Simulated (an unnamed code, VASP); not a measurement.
# Two plane-wave programs on Al2O3

```xyz
10
Lattice="2.4507 1.4149 4.2724 -2.4507 1.4149 4.2724 0.0000 -2.8299 4.2724" Properties=species:S:1:pos:R:3 pbc="T T T"
Al    0.0000    0.0000   10.9378
Al    0.0000    0.0000    4.5291
Al    0.0000    0.0000    1.8796
Al    0.0000    0.0000    8.2882
O     0.9574   -1.4149    5.3405
O    -1.7041   -0.1217    5.3405
O    -0.9574    1.4149    7.4768
O    -0.7467   -1.5366    7.4768
O     1.7041    0.1217    7.4768
O     0.7467    1.5366    5.3405
```

Change from the starting cell: epitaxial_xy strain +3.0%.

Alike in both runs: task single point; functional HSE06; k mesh 4 × 4 × 4; no spin polarisation.

```csv
,VASP,unnamed code
version,VASP 6.6.1,unnamed code
potentials or method,"VASP PAW PBE potentials, release 64 (Al, O)","plane waves, PAW"
plane-wave cutoff (eV),520,420
occupations,"gaussian, width 0.01 eV",fixed
valence electrons in the cell,48,48
```

|  | VASP | unnamed code | unnamed code less VASP |
| --- | --- | --- | --- |
| gap on the k mesh at the Fermi level (eV) | 7.11 | 7.13 | +0.025 |
| pressure (GPa) | -11.8 | -11.9 | -0.11 |
| traceless stress, the component that is largest in VASP (GPa) | 10.90 | 10.90 | -0.001 |
| rms of the force components (eV/Å) | 0.005 | 0.012 | +0.0067 |

Atom by atom the forces differ by 0.008 eV/Å (rms over components). The unnamed code's warnings: stress exchange threshold loose, stress scf threshold loose.

Cost of the runs:

- unnamed code: 27 s of wall time on 1 NVIDIA H100 GPU, with 2 threads of an AMD EPYC 7R13 (Zen 3).

Each run was timed once on a shared host, so it is rough. A time includes anything else that the run computed. The unnamed code was a development build. These times show the scale of the cost.
